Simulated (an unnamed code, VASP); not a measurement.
## One calculation of AgGeAu, two programs

```
Ag Ge Au
1.0
     2.22401    3.85210    0.00000
    -2.22401    3.85210    0.00000
     0.00000    0.00000   10.09252
Ag Ge Au
3 3 3
Cartesian
  0.0000 2.5681 2.1832
  0.0000 2.5681 7.9093
  0.0000 5.1361 5.0463
  0.0000 2.5681 5.0463
  0.0000 5.1361 1.3369
  0.0000 5.1361 8.7557
  0.0000 0.0000 3.5102
  0.0000 0.0000 6.5823
  0.0000 0.0000 0.0000
```

Alike in both runs: functional PBE; k mesh 9 × 9 × 4; occupations gaussian, width 0.2821 eV; no spin polarisation.

The unnamed code relaxed the structure, and its values are those at the end. VASP's run is a single point on that final structure, the one shown.

|  | VASP | unnamed code |
| --- | --- | --- |
| version | VASP 6.6.1 | unnamed code |
| potentials or method | VASP PAW PBE potentials, release 64 (Ag, Ge_d, Au) | PAW plane waves |
| plane-wave cutoff (eV) | 520 | 420 |
| valence electrons in the cell | 108 | 156 |

|  | VASP | unnamed code | unnamed code less VASP |
| --- | --- | --- | --- |
| pressure (GPa) | 0.2 | 0.2 | +0.04 |

VASP's potentials hold 108 valence electrons a cell and the unnamed code's 156, so a difference there can come from the potentials and not from the codes. The unnamed code's warnings: stress scf threshold loose, structure snapped to symmetry.

Neither program's run includes spin-orbit coupling.

How long it took:

|  | unnamed code | VASP |
| --- | --- | --- |
| wall time | 267 s | not given |
| run on | 2 threads | 1 core |
| processor | Arm Neoverse V2 | virtual AMD Turin |
| launch command | `dft run input.yaml --threads 2 --pin off --max-ram 2560MiB --backend cpu --events-out ev --progress --plain --runs-dir out` | `mpirun -np 1 vasp_std > vasp.out` |

Each run was timed once on a host shared with other jobs, which can slow it. The unnamed code's time covers its whole relaxation, of 6 steps. The unnamed code was a development build.
